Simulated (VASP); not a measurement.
# Mo3W in VASP: a series of runs

Mo3W is run at these levels: PBE; tasks: single point, relaxation of cell and atoms.

All numbers are computed with VASP 6.6.1; they aren't measurements. Logs are shortened: lines on timing, memory, paths and dates and some standing lists are left out, and cuts for length are marked.

**1. The cell of the first run**

The structure is trigonal, space group R-3m (No. 166). Conventional cell: a = 5.654 Å, b = 5.654 Å, c = 6.968 Å, α = 90.00°, β = 90.00°, γ = 120.00°. Within 3.7 Å of Mo (site symmetry 2/m) lie 8 Mo at 2.83 to 2.84 Å and 4 W at 2.83 to 2.84 Å. W (site symmetry -3m) has 12 Mo at 2.83 to 2.84 Å within 3.7 Å.

The cell was generated, and may not be a known phase.

**2. Single point, PBE**

INCAR reads:

```
PREC = Accurate ; ENCUT = 500
EDIFF = 1E-6 ; ISMEAR = 0
SIGMA = 0.2 ; LREAL = F
LASPH = T ; NELM = 120
ALGO = Normal ; ISIF = 2
LWAVE = F ; LCHARG = F
GGA = PE ; NBANDS = 36
GGA_COMPAT = F
```

KPOINTS reads:

```
Automatic mesh
0
Gamma
  5 5 5
```

POSCAR reads:

```
Mo3W
1.0
    2.8271967712      1.6322828156      2.3225640655
   -2.8271967712      1.6322828156      2.3225640655
    0.0000000000     -3.2645656351      2.3225640627
Mo W
3 1
Direct
    0.0000000000      0.5000000000      0.5000000000
    0.5000000000      0.0000000000      0.5000000000
    0.5000000000      0.5000000000      0.0000000000
    0.0000000000      0.0000000000      0.0000000000
```

Potentials or basis: VASP PAW PBE potentials, release 64 (Mo_sv, W_sv).

Run with:

```console
$ cat potpaw_PBE.64/Mo_sv/POTCAR potpaw_PBE.64/W_sv/POTCAR > POTCAR
$ mpirun -np 1 vasp_std > vasp.out
```

OUTCAR:

```text
PREC = Accurate
   ENCUT = 500
   EDIFF = 1E-6
   ISMEAR = 0
   LREAL = F
   LASPH = T
   NELM = 120
   ISIF = 2
   GGA = PE

 ion  position               nearest neighbor table
   1  0.000  0.500  0.500-   3 2.83   4 2.83   4 2.83   3 2.83   2 2.83   2 2.83   4 2.84   3 2.84
                             4 2.84   3 2.84   2 2.84   2 2.84
   2  0.500  0.000  0.500-   3 2.83   4 2.83   3 2.83   4 2.83   1 2.83   1 2.83   3 2.84   3 2.84
                             4 2.84   4 2.84   1 2.84   1 2.84
   3  0.500  0.500  0.000-   1 2.83   2 2.83   2 2.83   1 2.83   4 2.83   4 2.83   2 2.84   1 2.84
                             2 2.84   1 2.84   4 2.84   4 2.84
   4  0.000  0.000  0.000-   1 2.83   2 2.83   1 2.83   2 2.83   3 2.83   3 2.83   1 2.84   1 2.84
                             2 2.84   2 2.84   3 2.84   3 2.84

  LATTYP: Found a trigonal (rhomboedric) cell.
 ALAT       =     4.0064563659
 COS(alpha) =     0.0040873849

  Lattice vectors:

 A1 = (   2.8271967712,   1.6322828156,   2.3225640655)
 A2 = (  -2.8271967712,   1.6322828156,   2.3225640655)
 A3 = (   0.0000000000,  -3.2645656351,   2.3225640627)

Analysis of symmetry for initial positions (statically):
=====================================================================
 Subroutine PRICEL returns:
 Original cell was already a primitive cell.

 Routine SETGRP: Setting up the symmetry group for a
 trigonal (rhombohedral) supercell.

 Subroutine GETGRP returns: Found 12 space group operations
 (whereof 12 operations were pure point group operations)
 out of a pool of 12 trial point group operations.

The static configuration has the point symmetry D_3d.

Analysis of symmetry for dynamics (positions and initial velocities):
=====================================================================
 Subroutine PRICEL returns:
 Original cell was already a primitive cell.

 Routine SETGRP: Setting up the symmetry group for a
 trigonal (rhombohedral) supercell.

 Subroutine GETGRP returns: Found 12 space group operations
 (whereof 12 operations were pure point group operations)
 out of a pool of 12 trial point group operations.

The dynamic configuration has the point symmetry D_3d.

 Subroutine INISYM returns: Found 12 space group operations
 (whereof 12 operations are pure point group operations),
 and found     1 'primitive' translations

----------------------------------------------------------------------------------------

                                     Primitive cell

  volume of cell :      64.3088

  direct lattice vectors                    reciprocal lattice vectors
     2.827196771  1.632282816  2.322564065     0.176853626  0.102106488  0.143519543
    -2.827196771  1.632282816  2.322564065    -0.176853626  0.102106488  0.143519543
     0.000000000 -3.264565635  2.322564063     0.000000000 -0.204212977  0.143519543

  length of vectors
     4.006456366  4.006456366  4.006456366     0.249601280  0.249601280  0.249601280

  position of ions in fractional coordinates (direct lattice)
     0.000000000  0.500000000  0.500000000
     0.500000000  0.000000000  0.500000000
     0.500000000  0.500000000  1.000000000
     0.000000000  0.000000000  0.000000000

  ion indices of the primitive-cell ions
   primitive index   ion index
                 1           1
                 2           2
                 3           3
                 4           4

----------------------------------------------------------------------------------------

 KPOINTS: Automatic mesh

Automatic generation of k-mesh.
 Grid dimensions read from file:
 generate k-points for:    5    5    5

 Generating k-lattice:

  Cartesian coordinates                     Fractional coordinates (reciprocal lattice)
     0.035370725  0.020421298  0.028703909     0.200000000  0.000000000  0.000000000
    -0.035370725  0.020421298  0.028703909     0.000000000  0.200000000  0.000000000
     0.000000000 -0.040842595  0.028703909    -0.000000000 -0.000000000  0.200000000

  Length of vectors
     0.049920256  0.049920256  0.049920256

  Shift w.r.t. Gamma in fractional coordinates (k-lattice)
     0.000000000  0.000000000  0.000000000

 Subroutine IBZKPT returns following result:
 ===========================================

 Found     19 irreducible k-points:

 Following reciprocal coordinates:
            Coordinates               Weight
  0.000000  0.000000  0.000000      1.000000
  0.200000  0.000000 -0.000000      6.000000
  0.400000  0.000000  0.000000      6.000000
  0.200000  0.200000 -0.000000      6.000000
  0.400000  0.200000 -0.000000     12.000000
 -0.400000  0.200000  0.000000     12.000000
[... 11 lines left out ...]
  0.400000  0.400000  0.400000      2.000000
 -0.400000  0.400000  0.400000      6.000000
   k-points           NKPTS =     19   k-points in BZ     NKDIM =     19   number of bands    NBANDS=     36
   number of dos      NEDOS =    301   number of ions     NIONS =      4
   total plane-waves  NPLWV =  27000
   dimension x,y,z NGX =    30 NGY =   30 NGZ =   30
   dimension x,y,z NGXF=    60 NGYF=   60 NGZF=   60
   ions per type =               3   1
   NGX,Y,Z   is equivalent  to a cutoff of  12.45, 12.45, 12.45 a.u.
   NGXF,Y,Z  is equivalent  to a cutoff of  24.90, 24.90, 24.90 a.u.
 SYSTEM =  unknown system
   PREC   = accura    normal or accurate (medium, high low for compatibility)
   ISTART =      0    job   : 0-new  1-cont  2-samecut
   ICHARG =      2    charge: 1-file 2-atom 10-const
   ISPIN  =      1    spin polarized calculation?
   LNONCOLLINEAR =      F non collinear calculations
   LSORBIT =      F    spin-orbit coupling
   LASPH  =      T    aspherical Exc in radial PAW
   ENCUT  =  500.0 eV  36.75 Ry    6.06 a.u.   7.30  7.30  7.30*2*pi/ulx,y,z
   NELM   =    120;   NELMIN=  2; NELMDL= -5     # of ELM steps
   EDIFF  = 0.1E-05   stopping-criterion for ELM
   LREAL  =      F    real-space projection
   EDIFFG = 0.1E-04   stopping-criterion for IOM
   NSW    =      0    number of steps for IOM
   IBRION =     -1    ionic relax: 0-MD 1-quasi-New 2-CG
   NFREE  =      0    steps in history (QN), initial steepest desc. (CG)
   ISIF   =      2    stress and relaxation
   ISYM   =      2    0-nonsym 1-usesym 2-fastsym
   POTIM  = 0.5000    time-step for ionic-motion
   TEBEG  =    0.0;   TEEND  =   0.0 temperature during run
   PSTRESS=    0.0 pullay stress
   NELECT =      56.0000    total number of electrons
   NUPDOWN=      -1.0000    fix difference up-down
   EMIN   =  10.00;   EMAX   =-10.00  energy-range for DOS
   EFERMI =   0.00;   METHOD = LEGACY
   ISMEAR =     0;   SIGMA  =   0.20  broadening in eV -4-tet -1-fermi 0-gaus
   EFERMI_NEDOS =   21; number of points for ismear=-14 and -15
   IALGO  =     38    algorithm
   IMIX   =      4    mixing-type and parameters
     AMIX     =   0.40;   BMIX     =  1.00
     AMIX_MAG =   1.60;   BMIX_MAG =  1.00
  volume/ion in A,a.u.               =      16.08       108.49
  Fermi-wavevector in a.u.,A,eV,Ry     =   1.563318  2.954243 33.252145  2.443964
  Thomas-Fermi vector in A             =   2.666107
   LORBIT       =      0    0 simple, 1 ext, 2 COOP (PROOUT), +10 PAW based schemes
   GGA     = PE    functional components
   LHFCALC =     F    Hartree Fock is set to
   AEXX    =    0.0000 exact exchange contribution
   IVDW    =     0    specifies the selected vdW correction
   LEPSILON=     F    determine dielectric tensor
   LRPA    =     F    only Hartree local field effects (RPA)
 non-spin polarized calculation
 Gauss-broadening in eV      SIGMA  =   0.20
  energy-cutoff  :      500.00
  volume of cell :       64.31
 maximum number of plane-waves:      1647
 NGX is ok and might be reduce to    30

 number of electron      56.0000006 magnetization

 Free energy of the ion-electron system (eV)
  ---------------------------------------------------
  ext. energy  EPLUGINS =         0.00000000
  ---------------------------------------------------
  free energy    TOTEN  =       -44.11792825 eV

  energy without entropy =      -44.03612689  energy(sigma->0) =      -44.07702757

 E-fermi :  11.5928     XC(G=0): -13.2954

 val. band max:       11.5899515947   @ k =  -0.4000   0.2000   0.2000
 cond. band min:      11.6696872557   @ k =  -0.4000  -0.4000   0.2000
 fundamental gap:      0.0797356610
 Fermi energy:        11.5928016258

 k-point     1 :       0.0000    0.0000    0.0000
  band No.  band energies     occupation
      1     -62.0595      2.00000
      2     -49.1016      2.00000
      3     -48.8805      2.00000
      4     -48.8805      2.00000
      5     -26.3305      2.00000
      6     -26.3305      2.00000
[... 28 lines left out ...]
     35      16.1119      0.00000
     36      16.1128      0.00000

 k-point     2 :       0.2000    0.0000   -0.0000
  band No.  band energies     occupation
      1     -62.0593      2.00000
      2     -49.0835      2.00000
      3     -48.8992      2.00000
      4     -48.8802      2.00000
      5     -26.3216      2.00000
      6     -26.3207      2.00000
[... 28 lines left out ...]
     35      15.4149      0.00000
     36      15.5696      0.00000

 k-point     3 :       0.4000    0.0000    0.0000
  band No.  band energies     occupation
      1     -62.0591      2.00000
      2     -49.0412      2.00000
      3     -48.9425      2.00000
      4     -48.8798      2.00000
      5     -26.3070      2.00000
      6     -26.3061      2.00000
[... 28 lines left out ...]
     35      14.2159      0.00000
     36      14.9879      0.00000
[... 547 lines left out ...]
 k-point    18 :       0.4000    0.4000    0.4000
  band No.  band energies     occupation
      1     -62.0585      2.00000
      2     -48.9708      2.00000
      3     -48.9447      2.00000
      4     -48.9447      2.00000
      5     -26.3611      2.00000
      6     -26.3611      2.00000
[... 28 lines left out ...]
     35      15.5927      0.00000
     36      16.0018      0.00000

 k-point    19 :      -0.4000    0.4000    0.4000
  band No.  band energies     occupation
      1     -62.0586      2.00000
      2     -48.9667      2.00000
      3     -48.9488      2.00000
      4     -48.9447      2.00000
      5     -26.3607      2.00000
      6     -26.3601      2.00000
[... 28 lines left out ...]
     35      15.5359      0.00000
     36      15.9416      0.00000

------------------------ aborting loop because EDIFF is reached ----------------------------------------

  FORCE on cell =-STRESS in cart. coord.  units (eV):
  Direction    XX          YY          ZZ          XY          YZ          ZX
  --------------------------------------------------------------------------------------
  -------------------------------------------------------------------------------------
  Total        0.2551674      0.2551674      0.0261535      0.0000000      0.0000000      0.0000000
  in kB        6.3571930      6.3571930      0.6515836      0.0000000      0.0000000      0.0000000
  external PRESSURE =       4.4553232 kB  Pullay stress =       0.0000000 kB

 VOLUME and BASIS-vectors are now :
 -----------------------------------------------------------------------------
  energy-cutoff  :      500.00
  volume of cell :       64.31
      direct lattice vectors                 reciprocal lattice vectors
     2.827196771  1.632282816  2.322564065     0.176853626  0.102106488  0.143519543
    -2.827196771  1.632282816  2.322564065    -0.176853626  0.102106488  0.143519543
     0.000000000 -3.264565635  2.322564063     0.000000000 -0.204212977  0.143519543

 POSITION                                       TOTAL-FORCE (eV/Angst)
 -----------------------------------------------------------------------------------
     -1.41360     -0.81614      2.32256        -0.000000      0.000000     -0.000000
      1.41360     -0.81614      2.32256        -0.000000     -0.000000      0.000000
      0.00000      1.63228      2.32256         0.000000      0.000000     -0.000000
      0.00000      0.00000      0.00000         0.000000      0.000000      0.000000
 -----------------------------------------------------------------------------------
    total drift:                               -0.000000      0.000000      0.000000

  FREE ENERGIE OF THE ION-ELECTRON SYSTEM (eV)
  ---------------------------------------------------
  free  energy   TOTEN  =       -44.1179282505 eV

  energy  without entropy=      -44.0361268851  energy(sigma->0) =      -44.07702757
```

Run time: 33 s. Hardware: 1 thread of Intel Xeon (Emerald Rapids), shared host; peak memory 0.19 GiB.

What came out:

```yaml
Free_energy: -44.1179 eV
Pressure: 0.4 GPa
Band_gap_on_the_k_mesh: zero (bands 28 and 29 overlap by 2.39 eV)
```

Caveat: spin-orbit coupling is left out, which moves the levels of the heavy elements.

**3. Relaxation of cell and atoms, PBE**

This run uses another cell than the first one, of 21.70 Å³/atom.

INCAR reads:

```
PREC = Accurate ; ENCUT = 500
EDIFF = 1E-7 ; ISMEAR = 0
SIGMA = 0.2 ; LREAL = F
LASPH = T ; NELM = 120
ALGO = Normal ; ISIF = 3
LWAVE = F ; LCHARG = F
GGA = PE ; IBRION = 2
NSW = 36 ; EDIFFG = -0.08
GGA_COMPAT = F ; NELMIN = 4
```

KPOINTS reads:

```
regular mesh
0
Gamma
  5 5 5
```

POSCAR reads:

```
Mo3W
1.0
    4.4275808800      0.0000000000      0.0000000000
    0.0000000000      4.4275808800      0.0000000000
    0.0000000000      0.0000000000      4.4275808800
Mo W
3 1
Direct
    0.0000000000      0.5000000000      0.5000000000
    0.5000000000      0.0000000000      0.5000000000
    0.5000000000      0.5000000000      0.0000000000
    0.0000000000      0.0000000000      0.0000000000
```

Potentials or basis: VASP PAW PBE potentials, release 64 (Mo_sv, W_sv).

Run with:

```console
$ cat potpaw_PBE.64/Mo_sv/POTCAR potpaw_PBE.64/W_sv/POTCAR > POTCAR
$ mpirun -np 1 vasp_std > vasp.out
```

Wall time 2.1 min (1 thread of Intel Xeon 8481C, shared host); peak memory 0.2 GiB.

Results (log left out):

```yaml
Free_energy: -44.1315 eV
Relaxed_volume: 16.06 Å³/atom
Relaxed_cell: a = 4.005 Å, b = 4.005 Å, c = 4.005 Å, α = 90.00°, β = 90.00°, γ = 90.00°
Space_group_after_relaxing_to_0.1_Å: Pm-3m (No. 221)
Pressure_after_relaxing: 0.6 GPa
Band_gap_on_the_k_mesh: zero (bands 28 and 29 overlap by 2.37 eV)
```

Final structure:
```
CELL_PARAMETERS angstrom
4.00538 0.00000 0.00000
0.00000 4.00538 0.00000
0.00000 0.00000 4.00538
ATOMIC_POSITIONS crystal
Mo 0.00000 0.50000 0.50000
Mo 0.50000 0.00000 0.50000
Mo 0.50000 0.50000 0.00000
W 0.00000 0.00000 0.00000
```

Levels at points of the mesh, in eV from the Fermi level:
```csv
k point,band 24,band 25,band 26,band 27,band 28,band 29,band 30,band 31,band 32,band 33
"(0.00, 0.00, 0.00)",-0.77,-0.77,-0.77,2.01,2.01,3.70,3.70,3.89,4.33,5.16
```

Caveat: the volume moved by over 15 % at a fixed basis, so the end points are rough; spin-orbit coupling is left out, which moves the levels of the heavy elements.

The gap in the log of VASP goes by the Fermi energy; the results here count the filled bands.